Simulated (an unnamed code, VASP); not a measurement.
One calculation of Cd3Te2, two programs

File INCAR:

```
PREC = Accurate
ENCUT = 500
EDIFF = 1E-7
ISMEAR = 0
SIGMA = 0.1
LREAL = F
LASPH = T
NELM = 120
ALGO = Normal
ISIF = 3
LWAVE = F
LCHARG = F
GGA = PE
IBRION = 2
NSW = 100
EDIFFG = -0.01
GGA_COMPAT = F
NELMIN = 4
```

Contents of KPOINTS:

```
regular mesh
0
Gamma
  6 6 4
```

Contents of POSCAR:

```
Cd3Te2
1.0
    4.8204529007      0.0000000000      0.0000000000
   -2.4102264504      4.1746346698      0.0000000000
    0.0000000000      0.0000000000      8.1912833506
Cd Te
3 2
Direct
    0.3333333333      0.6666666667      0.6298082541
    0.6666666667      0.3333333333      0.3701917459
    0.0000000000      0.0000000000      0.0000000000
    0.6666666667      0.3333333333      0.7427803235
    0.3333333333      0.6666666667      0.2572196765
```

Input for the unnamed code:

```yaml
crystal:
  lattice:
    - [4.8204529007, 0.0, 0.0]
    - [-2.4102264504, 4.1746346698, 0.0]
    - [0.0, 0.0, 8.1912833506]
  atoms:
    - { symbol: Cd, position: [0.3333333333, 0.6666666667, 0.6298082541] }
    - { symbol: Cd, position: [0.6666666667, 0.3333333333, 0.3701917459] }
    - { symbol: Cd, position: [0.0, 0.0, 0.0] }
    - { symbol: Te, position: [0.6666666667, 0.3333333333, 0.7427803235] }
    - { symbol: Te, position: [0.3333333333, 0.6666666667, 0.2572196765] }
basis:
  ecutwfc: 420
kpoints:
  mp_grid: { grid: [6, 6, 4] }
hamiltonian:
  xc: pbe
scf:
  occupations: { method: gaussian, width: 0.1 }
output:
  forces: true
  stress: true
  eigenvalues: true
  write_density: true
  write_potential: true
  elf: true
  volumetric_format: npy
relax:
  adjacent_minimum: "off"
  f_tol: 0.01
  max_steps: 80
  cell: { stress_tol: 0.05 }
```

Alike in both runs: task relaxation of cell and atoms; functional PBE; k mesh 6 × 6 × 4; occupations gaussian, width 0.1 eV; no spin polarisation.

|  | VASP | unnamed code |
| --- | --- | --- |
| version | VASP 6.6.1 | unnamed code |
| potentials or method | VASP PAW PBE potentials, release 64 (Cd, Te) | scalar-relativistic, plane waves, PAW |
| plane-wave cutoff (eV) | 500 | 420 |
| valence electrons in the cell | 48 | 92 |

```csv
,VASP,unnamed code,unnamed code less VASP
relaxed volume (Å³/atom),35.77,37.83,+2.065
relaxed length of the cell vector where the two differ most in proportion (Å),9.265,9.988,+0.7226
```

One of these differences is far larger than is usual between the two programs; its cause wasn't traced. VASP's potentials hold 48 valence electrons a cell and the unnamed code's 92, so a difference there can come from the potentials and not from the codes.

Spin-orbit coupling is off throughout.

Time and hardware:

- unnamed code: 263 s of wall time on 1 thread of an Arm Neoverse V2, started by `dft run input.yaml --threads 1 --pin off --max-ram 2560MiB --backend cpu --events-out ev --progress --plain --runs-dir out`.

Each time is that of a single run on a host shared with other jobs, which can slow it. The unnamed code's time covers its whole relaxation, of 18 steps. The unnamed code was a development build. These times show the scale of the cost.
